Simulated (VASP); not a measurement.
Runs of VASP 6.6.1 on W. The structure is that of space group P6_3/mmc (No. 194), or close to it. The cells are those of the table. This isn't the form of W at room conditions, which is bcc.

| level | cell | k mesh | grid for exact exchange (PRECFOCK) | share of exact exchange | gap on the mesh (eV) | pressure (GPa) |
| --- | --- | --- | --- | --- | --- | --- |
| r2SCAN0 | a = 2.757, b = 2.757, c = 4.956 Å, angles 90.0, 90.0, 120.0°, 2 atoms | 7 × 7 × 4 | Normal | 0.25 | none | -3.7 |
| r2SCAN | a = 2.681, b = 2.681, c = 4.820 Å, angles 90.0, 90.0, 120.0°, 2 atoms | 15 × 15 × 7 | - | - | none | 30.8 |
| r2SCAN | a = 2.757, b = 2.757, c = 4.956 Å, angles 90.0, 90.0, 120.0°, 2 atoms | 15 × 15 × 7 | - | - | none | 1.2 |
| r2SCAN | a = 2.642, b = 2.642, c = 4.749 Å, angles 90.0, 90.0, 120.0°, 2 atoms | 15 × 15 × 7 | - | - | none | (c) |
| r2SCAN | a = 2.757, b = 2.757, c = 4.956 Å, angles 90.0, 90.0, 120.0°, 2 atoms | 21 × 21 × 11 | - | - | none | 1.1 |
| r2SCAN | a = 2.863, b = 2.863, c = 5.146 Å, angles 90.0, 90.0, 120.0°, 2 atoms | 15 × 15 × 7 | - | - | none | (b) |
| r2SCAN | a = 2.828, b = 2.828, c = 5.084 Å, angles 90.0, 90.0, 120.0°, 2 atoms | 15 × 15 × 7 | - | - | none | (a) |
| r2SCAN | a = 2.793, b = 2.793, c = 5.021 Å, angles 90.0, 90.0, 120.0°, 2 atoms | 15 × 15 × 7 | - | - | none | -9.7 |
| r2SCAN | a = 2.719, b = 2.719, c = 4.889 Å, angles 90.0, 90.0, 120.0°, 2 atoms | 15 × 15 × 7 | - | - | none | 14.5 |

Alike in all rows: task single point; potentials or basis VASP PAW PBE potentials, release 64 (W_sv); no spin polarisation; cutoff (eV) 520; smearing fermi-dirac 0.1 eV.

**Question.** Fill in the values left out.

**Answer.** (a) -18.6; (b) -25.9; (c) 50.6.

Caveats: some runs use coarse meshes; the PAW data sets were made with another functional, which shifts forces and pressure a little; spin-orbit coupling is left out, which moves the levels of the heavy elements; the cell stands under tension (at least some runs); the stress differs along the axes, from 26 to 33 GPa (at least some runs); the stress differs along the axes, from 43 to 55 GPa (at least some runs); the stress differs along the axes, from -28 to -22 GPa (at least some runs); the cell stands under pressure (at least some runs).

A k mesh can miss the band edges, and the runs leave out spin-orbit coupling on W.

A gap of «none» marks levels without a gap at the run's occupations.

Wall time of the runs with 2 atoms in the input: r2SCAN single point (8 runs), 2.1 to 6.3 min each on one MPI rank; r2SCAN0 single point, 47 min on 2 MPI ranks. They ran on Intel Xeon Platinum 8488C (Sapphire Rapids). Launch command of the longest: `mpirun -np 2 vasp_std > vasp.out`. The times give a sense of scale, and aren't a controlled comparison. The hosts were shared, so the times are rough.
